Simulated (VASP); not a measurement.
P, 1 atom in the cell. The structure is cubic, space group Pm-3m (No. 221). The conventional cell has a = 2.375 Å, b = 2.375 Å, c = 2.375 Å, α = 90.00°, β = 90.00°, γ = 90.00°. P (site symmetry m-3m) has 6 P at 2.37 Å within 3.1 Å. This isn't the form of P at room conditions, which is orthorhombic.

* Program: VASP 6.6.1
* Task: single point
* Functional: LDA
* Potentials or basis: VASP PAW LDA potentials, release 64 (P)
* Cutoff: 500 eV
* k mesh: 15 × 15 × 15
* Occupations: fermi-dirac, width 0.1 eV
* Spin: no spin polarisation
* Dipole correction: no
* Further INCAR settings: ALGO = Normal; EDIFF = 1e-06; NBANDS = 8

Potentials or basis: VASP PAW LDA potentials, release 64 (P).

The run is started by

```console
$ cat potpaw_LDA.64/P/POTCAR > POTCAR
$ mpirun -np 1 vasp_std > vasp.out
```

Hardware: 1 thread of Intel Xeon 8259CL (shared host).

Question: How long does it take, and how much memory?

Answer: Wall time 11 s on 1 thread of Intel Xeon 8259CL (shared host), peak memory 0.11 GiB. Counts: scf iterations 9, k points 120.
